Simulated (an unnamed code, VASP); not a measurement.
## One calculation of BN, two programs

Contents of INCAR:

```
ALGO = Normal ; EDIFF = 1E-7
EDIFFG = -0.002 ; ENCUT = 1330
GGA = PS ; GGA_COMPAT = False
IBRION = 2 ; ISIF = 3
ISMEAR = -1 ; LASPH = True
LCHARG = False ; LREAL = False
LWAVE = False ; NELM = 120
NELMIN = 4 ; NSW = 100
PREC = Accurate ; SIGMA = 0.1
```

Contents of KPOINTS:

```
k-points
0
Gamma
  16 16 6
```

Contents of POSCAR:

```
BN
1.0
    2.4982400000      0.0000000000      0.0000000000
   -1.2491200000      2.1635393048      0.0000000000
    0.0000000000      0.0000000000      6.6357000000
B N
2 2
Direct
    0.3333333333      0.6666666667      0.2500000000
    0.6666666667      0.3333333333      0.7500000000
    0.3333333333      0.6666666667      0.7500000000
    0.6666666667      0.3333333333      0.2500000000
```

Input for the unnamed code:

```yaml
crystal:
  lattice:
    - [2.49824000002, 0.0, 0.0]
    - [-1.24912000001, 2.16353930477, 0.0]
    - [0.0, 0.0, 6.6357]
  atoms:
    - { symbol: B, position: [0.333333333333, 0.666666666667, 0.25] }
    - { symbol: B, position: [0.666666666667, 0.333333333333, 0.75] }
    - { symbol: "N", position: [0.333333333333, 0.666666666667, 0.75] }
    - { symbol: "N", position: [0.666666666667, 0.333333333333, 0.25] }
kpoints:
  mp_grid: { grid: [16, 16, 6] }
scf:
  occupations: { method: fermi_dirac, width: 0.1 }
hamiltonian:
  xc: pbesol
  pseudopotentials: { kind: paw }
relax:
  f_tol: 0.002
  max_steps: 80
  cell: {}
output:
  forces: true
  stress: true
```

Alike in both runs: task relaxation of cell and atoms; functional PBEsol; k mesh 16 × 16 × 6; occupations fermi-dirac, width 0.1 eV; no spin polarisation.

```csv
,VASP,unnamed code
version,VASP 6.6.1,unnamed code
potentials or method,"VASP PAW PBE potentials, release 64 (B_h, N_h)","PAW with the unnamed code's default frozen-core files, scalar-relativistic"
plane-wave cutoff (eV),1330,420
valence electrons in the cell,16,16
```

```tsv
	VASP	unnamed code	unnamed code less VASP
relaxed volume (Å³/atom)	9.41	9.53	+0.116
relaxed length of the cell vector where the two differ most in proportion (Å)	6.930	7.016	+0.0863
```

VASP's potentials were made for PBE, not for PBEsol.

Time and hardware:

|  | unnamed code | VASP |
| --- | --- | --- |
| wall time | 28 s | not given |
| run on | 1 thread | 1 core |
| processor | Intel Xeon Platinum 8375C (Ice Lake) | Intel Xeon 6975P-C (Granite Rapids) |
| launch command | `dft run input.yaml --threads 1 --pin off --max-ram 3072MiB --backend cpu --events-out ev --progress --plain --runs-dir out` | `mpirun -np 1 vasp_std > vasp.out` |

Each time is that of a single run on a host shared with other jobs, which can slow it. The unnamed code's time covers its whole relaxation, of 12 steps. The unnamed code was a development build.
